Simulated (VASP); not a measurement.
A run of VASP 6.6.1 is set up as follows.

INCAR

```
  ALGO = Normal
  EDIFF = 1E-6
  ENCUT = 600
  GGA = PE
  GGA_COMPAT = False
  ISIF = 2
  ISMEAR = -1
  LASPH = True
  LCHARG = False
  LREAL = False
  LWAVE = False
  NBANDS = 12
  NELM = 120
  PREC = Accurate
  SIGMA = 0.1
```

KPOINTS

```
k-points
0
Gamma
  8 8 14
```

POSCAR

```
Be
1.0
    3.7060845351      0.0000000000      0.0000000000
    0.0000000000      3.7060845351      0.0000000000
    0.0000000000      0.0000000000      2.3316975647
Be
4
Direct
    0.2974080000      0.2974080000      0.0000000000
    0.7025920000      0.7025920000      0.0000000000
    0.2025920000      0.7974080000      0.5000000000
    0.7974080000      0.2025920000      0.5000000000
```

Potentials or basis: VASP PAW PBE potentials, release 64 (Be).

Run with:

```console
$ cat potpaw_PBE.64/Be/POTCAR > POTCAR
$ mpirun -np 1 vasp_std > vasp.out
```

Task: Estimate the pressure.

Result: 0.0 GPa.

Task: Estimate the band gap on the k mesh.

Result: Zero (bands 4 and 5 overlap by 1.90 eV).

Task: What does it give for the largest force?

Result: 0.132 eV/Å.

Forces in eV/Å, atoms in the order of the input:
```
Be  -0.093 -0.093  0.000
Be   0.093  0.093  0.000
Be   0.093 -0.093  0.000
Be  -0.093  0.093  0.000
```

Caveat: the stress differs along the axes, from -5 to 2 GPa.

Run time: the PBE single point behind this (4 atoms in its input) took 56 s on one MPI rank of Intel Xeon 8259CL. The host was shared with other jobs, which can slow a run.
